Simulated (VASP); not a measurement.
Write the native input for VASP 6.6.1 that does the following.

| Quantity | Value |
| --- | --- |
| Task | single point |
| Functional | PBEsol |
| Potentials or basis | VASP PAW PBE potentials, release 64 (Ra_sv, Si) |
| Cutoff | 520 eV |
| k mesh | 8 × 8 × 8 |
| Occupations | gaussian, width 0.05 eV |
| Spin | no spin polarisation |
| Dipole correction | no |
| Further INCAR settings | ALGO = Fast; EDIFF = 1e-07; NBANDS = 19 |

The structure of RaSi3 lies in POSCAR:

```
RaSi3
1.0
    4.8536494162      0.0000000000      0.0000000000
    0.0000000000      4.8536494162      0.0000000000
    0.0000000000      0.0000000000      4.8536494162
Ra Si
1 3
Direct
    0.0000000000      0.0000000000      0.0000000000
    0.0000000000      0.5000000000      0.5000000000
    0.5000000000      0.5000000000      0.0000000000
    0.5000000000      0.0000000000      0.5000000000
```

One way to write it, as run:

INCAR

```
SYSTEM = RaSi3
ALGO     = Fast           ! electronic algorithm
EDIFF    = 1E-7           ! SCF threshold, eV
ENCUT    = 520            ! plane-wave cutoff, eV
GGA      = PS             ! functional
ISIF     = 2              ! what is computed and relaxed
ISMEAR   = 0              ! smearing method
LASPH    = .TRUE.         ! aspherical terms in the spheres
LCHARG   = .FALSE.        ! write CHGCAR
LREAL    = .FALSE.        ! projectors in reciprocal space
LWAVE    = .FALSE.        ! write WAVECAR
NBANDS   = 19             ! bands
NELM     = 100            ! most SCF steps
PREC     = Accurate       ! precision mode
SIGMA    = 0.05           ! smearing width, eV
```

KPOINTS

```
k-points
0
G
  8 8 8
  0 0 0
```

Potentials or basis: VASP PAW PBE potentials, release 64 (Ra_sv, Si).

Run with:

```console
$ cat potpaw_PBE.64/Ra_sv/POTCAR potpaw_PBE.64/Si/POTCAR > POTCAR
$ mpirun -np 1 vasp_std > vasp.out
```

Results of the run:

| Item | Value |
| --- | --- |
| Pressure | -6.9 GPa |
| Band gap on the k mesh | zero (bands 11 and 12 overlap by 1.31 eV) |

Caveat: the cell stands under tension; the PAW data sets were made with another functional, which shifts forces and pressure a little; spin-orbit coupling is left out, which moves the levels of the heavy elements.

Wall time 44 s on 1 thread of Intel(R) Xeon(R) Platinum 8559C (Emerald Rapids), on a shared host, peak memory 0.26 GiB.
